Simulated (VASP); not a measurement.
Input of a VASP 6.6.1 run:

Contents of POSCAR:

```
RbBr
1.0
    5.8892320000      0.0000000000      0.0000000000
   -2.9446160000      5.1002240000      0.0000000000
    0.0000000000      0.0000000000      6.8692740000
Rb Br
2 2
Direct
    0.3338152479      0.6794238841     -0.0707435749
    0.6748561217      0.3402101555      0.4559726399
    0.3328957797      0.6518539186      0.4223532210
    0.6616200522      0.3206468971      0.9376003927
```

INCAR.step1

```
SYSTEM = RbBr
ALGO = Normal
EDIFF = 1E-4
ENCUT = 520
GGA = PE
ISMEAR = -1
LASPH = .TRUE.
LCHARG = .FALSE.
LREAL = .FALSE.
LWAVE = .TRUE.
NBANDS = 24
NELM = 80
PREC = Accurate
SIGMA = 0.026
```

The input INCAR.step2:

```
SYSTEM = RbBr
ALGO = Normal
EDIFF = 1E-7
ENCUT = 520
ISIF = 2
ISMEAR = -1
ISTART = 1
LASPH = .TRUE.
LCHARG = .TRUE.
LELF = .TRUE.
LMIXTAU = .TRUE.
LREAL = .FALSE.
LVHAR = .TRUE.
LWAVE = .FALSE.
METAGGA = R2SCAN
NBANDS = 24
NELM = 80
PREC = Accurate
SIGMA = 0.026
```

The input KPOINTS:

```
k-points
0
G
  6 6 2
  0 0 0
```

Potentials or basis: VASP PAW PBE potentials, release 64 (Rb_sv, Br).

Run with:

```bash
$ cat potpaw_PBE.64/Rb_sv/POTCAR potpaw_PBE.64/Br/POTCAR > POTCAR
$ cp INCAR.step1 INCAR
$ mpirun -np 1 vasp_std > vasp.out
$ cp INCAR.step2 INCAR
$ mpirun -np 1 vasp_std > vasp.out
```

(1) What does it give for the band gap on the k mesh?

(2) What does it give for the largest force?

(3) Predict the pressure.

## Answers

(1) 4.64 eV.

(2) 0.272 eV/Å.

(3) 0.1 GPa.

Caveat: the k points lie up to 0.46 Å⁻¹ apart; the atoms stand as in a frame of molecular dynamics; the structure was generated, so it needn't be the stable form of RbBr; the PAW data sets were made with another functional, which shifts forces and pressure a little.

Run time: the r2SCAN single point behind this (4 atoms in its input) took 8.6 min on one MPI rank of Intel Xeon Platinum 8559C (Emerald Rapids). The host was shared, so the time is rough.
